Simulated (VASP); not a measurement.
A run of VASP 6.6.1 is set up as follows.

Contents of INCAR:

```
SYSTEM = Al
PREC = Accurate
ENCUT = 500
EDIFF = 1E-6
ISMEAR = -1
SIGMA = 0.05
LREAL = .FALSE.
LASPH = .TRUE.
NELM = 120
ALGO = Normal
ISIF = 2
LWAVE = .FALSE.
LCHARG = .FALSE.
GGA = PS
NBANDS = 8
GGA_COMPAT = .FALSE.
```

The input KPOINTS:

```
Automatic mesh
0
G
  15 15 15
  0 0 0
```

File POSCAR:

```
Al
1.0
    2.6847885020      0.0000000000      0.0000000000
    0.0000000000      2.6847885020      0.0000000000
    0.0000000000      0.0000000000      2.6847885020
Al
1
Direct
    0.0000000000      0.0000000000      0.0000000000
```

Potentials or basis: VASP PAW PBE potentials, release 64 (Al).

Run with:

```console
$ cat potpaw_PBE.64/Al/POTCAR > POTCAR
$ mpirun -np 1 vasp_std > vasp.out
```

(1) Predict the pressure.

Answers

(1) 1.2 GPa.

Caveat: the PAW data sets were made with another functional, which shifts forces and pressure a little.

The PBEsol single point behind this took 14 s on one MPI rank of Intel Xeon 8259CL. The host was shared, so the time is rough.
